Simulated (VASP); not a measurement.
K:

```
K
1.0
    -2.61250    2.61250    2.61250
     2.61250   -2.61250    2.61250
     2.61250    2.61250   -2.61250
K
1
Direct
  0.00000 0.00000 0.00000
```

* Program: VASP 6.6.1
* Task: relaxation of volume and atoms at fixed shape
* Functional: r2SCAN
* Potentials or basis: VASP PAW PBE potentials, release 64 (K_sv)
* Cutoff: 550 eV
* k mesh: 7 × 7 × 7
* Occupations: fermi-dirac, width 0.02 eV
* Spin: no spin polarisation

At the start: pressure 0.3 GPa; volume 71.32 Å³/atom.

Question: Where does the relaxation end?

Answer: Over 3 steps the energy falls by 3.4 meV/atom and the volume is 76.02 Å³/atom (+6.6 %); space group Im-3m (No. 229, to 0.1 Å) before and after.

Step by step:
```tsv
step	energy change (eV)	largest force (eV/Å)	pressure (GPa)	volume (Å³)
1	0.0000	0.0000	0.25	71.32
2	-0.0016	0.0000	0.18	72.48
3	-0.0034	0.0000	-0.03	76.02
```

Final structure:
```
K
1.0
    -2.66861    2.66861    2.66861
     2.66861   -2.66861    2.66861
     2.66861    2.66861   -2.66861
K
1
Direct
  0.00000 0.00000 0.00000
```

Caveat: the PAW data sets were made with another functional, which shifts forces and pressure a little.

Run time: the r2SCAN cell relaxation behind this took 5.9 min of wall time on one MPI rank of Intel Xeon 8481C. Launch command: `mpirun -np 1 vasp_std > vasp.out`. The host was shared, so the time is rough.
